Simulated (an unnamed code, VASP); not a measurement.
TiN in VASP and in the unnamed code

```xyz
2
Lattice="0.0000 2.1244 2.1244 2.1244 0.0000 2.1244 2.1244 2.1244 0.0000" Properties=species:S:1:pos:R:3 pbc="T T T"
Ti    0.0000    0.0000    0.0000
N     2.1244    2.1244    2.1244
```

Alike in both runs: functional PBE; k mesh 18 × 18 × 18; occupations fermi-dirac, width 0.15 eV; no spin polarisation.

The unnamed code relaxed the structure, and its values are those at the end. VASP's run is a single point on that final structure, the one shown.

|  | VASP | unnamed code |
| --- | --- | --- |
| version | VASP 6.6.1 | unnamed code |
| potentials or method | VASP PAW PBE potentials, release 64 (Ti_sv, N) | scalar-relativistic, plane waves, PAW |
| plane-wave cutoff (eV) | 520 | 420 |
| valence electrons in the cell | 17 | 17 |

VASP gave:

```
gap on the k mesh at the Fermi level (eV) : none
pressure (GPa)                            : 0.5
```

Problem. Which values does the unnamed code return?

Solution. gap on the k mesh at the Fermi level (eV): none; pressure (GPa): 0.0.

A gap of «none» marks a metal or a gap that the smearing closes.

Cost of the runs:

- unnamed code: 29 s of wall time on 1 thread of an Intel Xeon at 2.5 GHz (Skylake/Cascade Lake), started by `dft run input.yaml --threads 1 --pin off --max-ram 2560MiB --backend cpu --events-out ev --progress --plain --runs-dir out`.

Each time is that of a single run on a host shared with other jobs, which can slow it. The unnamed code's time covers its whole relaxation, of 4 steps. The unnamed code was a development build.
